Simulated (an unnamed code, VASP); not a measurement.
MoS2 in VASP and in the unnamed code

INCAR

```
PREC = Accurate
ENCUT = 400
EDIFF = 1E-6
ISMEAR = 0
SIGMA = 0.04
LREAL = False
LASPH = True
NELM = 120
ALGO = Normal
ISIF = 2
LWAVE = False
LCHARG = True
LDIPOL = True
IDIPOL = 3
DIPOL = 0.5 0.5 0.367
GGA = PS
IVDW = 12
LELF = True
LVHAR = True
LVACPOTAV = True
NBANDS = 20
GGA_COMPAT = False
NELMDL = -8
```

The input KPOINTS:

```
Automatic mesh
0
Gamma
  12 12 1
```

POSCAR

```
MoS2
1.0
    3.1203657833      0.0000000000      0.0000000000
   -1.5601828917      2.7023160375      0.0000000000
    0.0000000000      0.0000000000     24.4600000000
S Mo
2 1
Direct
    0.6666666667      0.3333333333      0.3028542475
    0.6666666667      0.3333333333      0.4305031212
    0.3333333333      0.6666666667      0.3667369621
```

Input for the unnamed code:

```yaml
crystal:
  lattice:
    - [3.1203657833, 0.0, 0.0]
    - [-1.5601828917, 2.7023160375, 0.0]
    - [0.0, 0.0, 24.46]
  atoms:
    - { symbol: S, position: [0.6666666667, 0.3333333333, 0.3028542475] }
    - { symbol: Mo, position: [0.3333333333, 0.6666666667, 0.3667369621] }
    - { symbol: S, position: [0.6666666667, 0.3333333333, 0.4305031212] }
basis:
  ecutwfc: 420
kpoints:
  mp_grid: { grid: [12, 12, 1] }
hamiltonian:
  xc: pbesol
  dispersion: d3bj
  pseudopotentials: { kind: paw, paw: { folder: soft_1 } }
scf:
  occupations: { method: gaussian, width: 0.04 }
  n_extra_bands: 7
  max_iter: 160
output:
  forces: true
  eigenvalues: true
  write_density: true
  write_potential: true
  elf: true
  volumetric_format: npy
efield:
  axis: 3
  dipole_correction: true
```

Alike in both runs: task single point; functional PBEsol; dispersion D3(BJ); k mesh 12 × 12 × 1; occupations gaussian, width 0.04 eV; no spin polarisation.

|  | VASP | unnamed code |
| --- | --- | --- |
| version | VASP 6.6.1 | unnamed code |
| potentials or method | VASP PAW PBE potentials, release 64 (S, Mo_sv), cutoff 400 eV | scalar-relativistic, plane waves, PAW |
| valence electrons in the cell | 26 | 26 |

VASP gave:

```
gap on the k mesh at the Fermi level (eV) : 1.88
least direct gap on the mesh (eV)         : 1.88
rms of the force components (eV/Å)        : 0.025
```

Which values does the unnamed code return?

gap on the k mesh at the Fermi level (eV): 1.88; least direct gap on the mesh (eV): 1.88; rms of the force components (eV/Å): 0.024.

VASP's potentials were made for PBE, not for PBEsol, and the unnamed code warns of the same on its side.

Time and hardware:

- unnamed code: 4.8 s of wall time on 2 threads of an Intel Xeon Platinum 8488C (Sapphire Rapids), started by `dft run input.yaml --threads 2 --pin off --max-ram 5120MiB --backend cpu --events-out ev --progress --plain --runs-dir out`.

Each time is that of a single run on a host shared with other jobs, which can slow it. A run may also have computed things that aren't shown. The unnamed code was a development build.
